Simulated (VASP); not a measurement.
Set up this calculation in VASP 6.6.1, as the native input.

* Task: single point
* Functional: PBE
* Potentials or basis: VASP PAW PBE potentials, release 64 (Sb, O)
* Cutoff: 600 eV
* k mesh: 4 × 4 × 4
* Occupations: gaussian, width 0.1 eV
* Spin: no spin polarisation
* Dipole correction: no
* Further INCAR settings: ALGO = Normal; EDIFF = 1e-06; NBANDS = 26

The structure of SbO5 lies in POSCAR:

```
SbO5
1.0
    0.0000000000      3.3245296300      3.3245296300
    3.3245296300      0.0000000000      3.3245296300
    3.3245296300      3.3245296300      0.0000000000
Sb O
1 5
Direct
    0.0000000000      0.0000000000      0.0000000000
    0.7500000000      0.7500000000      0.7500000000
    0.3750000000      0.3750000000      0.8750000000
    0.3750000000      0.8750000000      0.3750000000
    0.8750000000      0.3750000000      0.3750000000
    0.3750000000      0.3750000000      0.3750000000
```

The cell was generated, and may not be a known phase.

These files were run (other wordings do the same):

INCAR

```
PREC     = Accurate       # precision mode
ENCUT    = 600            # plane-wave cutoff, eV
EDIFF    = 1E-6           # SCF threshold, eV
ISMEAR   = 0              # smearing method
SIGMA    = 0.1            # smearing width, eV
LREAL    = F              # projectors in reciprocal space
LASPH    = T              # aspherical terms in the spheres
NELM     = 120            # most SCF steps
ALGO     = Normal         # electronic algorithm
ISIF     = 2              # what is computed and relaxed
LWAVE    = F              # write WAVECAR
LCHARG   = F              # write CHGCAR
GGA      = PE             # functional
NBANDS   = 26             # bands
GGA_COMPAT= F
```

KPOINTS

```
Automatic mesh
0
Gamma
  4 4 4
```

Potentials or basis: VASP PAW PBE potentials, release 64 (Sb, O).

Run with:

```console
$ cat potpaw_PBE.64/Sb/POTCAR potpaw_PBE.64/O/POTCAR > POTCAR
$ mpirun -np 1 vasp_std > vasp.out
```

Results of the run:

* Pressure: -17.6 GPa
* Band gap on the k mesh: zero (an odd number of electrons rules out a gap without spin polarisation)

Caveat: the k points lie up to 0.41 Å⁻¹ apart, too coarse for converged energies and pressures of a metal; spin-orbit coupling is left out, which moves the levels of the heavy elements; an odd number of electrons without spin polarisation forces a metal; a magnetic or distorted state may lie lower.

Wall time 28 s on 1 thread of Intel(R) Xeon(R) Processor (Emerald Rapids), on a shared host, peak memory 0.23 GiB.
